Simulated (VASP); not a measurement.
Input of a VASP 6.6.1 run:

The input POSCAR:

```
GaP
1.0
    3.8690426210      0.0000000000      0.0000000000
   -1.9345213105      3.3506891981      0.0000000000
    0.0000000000      0.0000000000     24.6000000000
Ga P
1 1
Direct
    0.3333333333      0.6666666667      0.3278016663
    0.6666666667      0.3333333333      0.3388650004
```

Contents of INCAR.step1:

```
PREC = Accurate ; ENCUT = 440
EDIFF = 1E-5 ; ISMEAR = 0
SIGMA = 0.01 ; LREAL = False
LASPH = True ; NELM = 120
ALGO = Normal ; ISIF = 2
LWAVE = True ; LCHARG = False
LDIPOL = True ; IDIPOL = 3
DIPOL = 0.5 0.5 0.333 ; GGA = PE
NBANDS = 16 ; GGA_COMPAT = False
NELMDL = -8
```

The input INCAR.step2:

```
PREC = Accurate ; ENCUT = 440
EDIFF = 1E-6 ; ISMEAR = 0
SIGMA = 0.01 ; LREAL = False
LASPH = True ; NELM = 120
ALGO = Normal ; ISIF = 2
LWAVE = False ; LCHARG = False
LDIPOL = True ; IDIPOL = 3
DIPOL = 0.5 0.5 0.333 ; METAGGA = R2SCAN
LHFCALC = True ; AEXX = 0.1
LMIXTAU = True ; PRECFOCK = Normal
ISTART = 1 ; NBANDS = 16
GGA_COMPAT = False
```

Contents of KPOINTS:

```
Automatic mesh
0
Gamma
  6 6 1
```

Potentials or basis: VASP PAW PBE potentials, release 64 (Ga_d, P).

Launch:

```console
$ cat potpaw_PBE.64/Ga_d/POTCAR potpaw_PBE.64/P/POTCAR > POTCAR
$ cp INCAR.step1 INCAR
$ mpirun -np 1 vasp_std > vasp.out
$ cp INCAR.step2 INCAR
$ mpirun -np 1 vasp_std > vasp.out
```

Question: Predict the largest force.

Answer: 0.026 eV/Å.

Question: Estimate the band gap on the k mesh.

Answer: 2.75 eV (least direct gap 3.09 eV).

Forces in eV/Å, atoms in the order of the input:
```
Ga   0.000  0.000  0.026
P    0.000  0.000 -0.026
```

Caveat: the PAW data sets were made with another functional, which shifts forces and pressure a little.

Timing: the r2SCANh single point behind this (2 atoms in its input) took 35 min of wall time on one MPI rank of virtual AMD Turin. The host was shared with other jobs, which can slow a run.
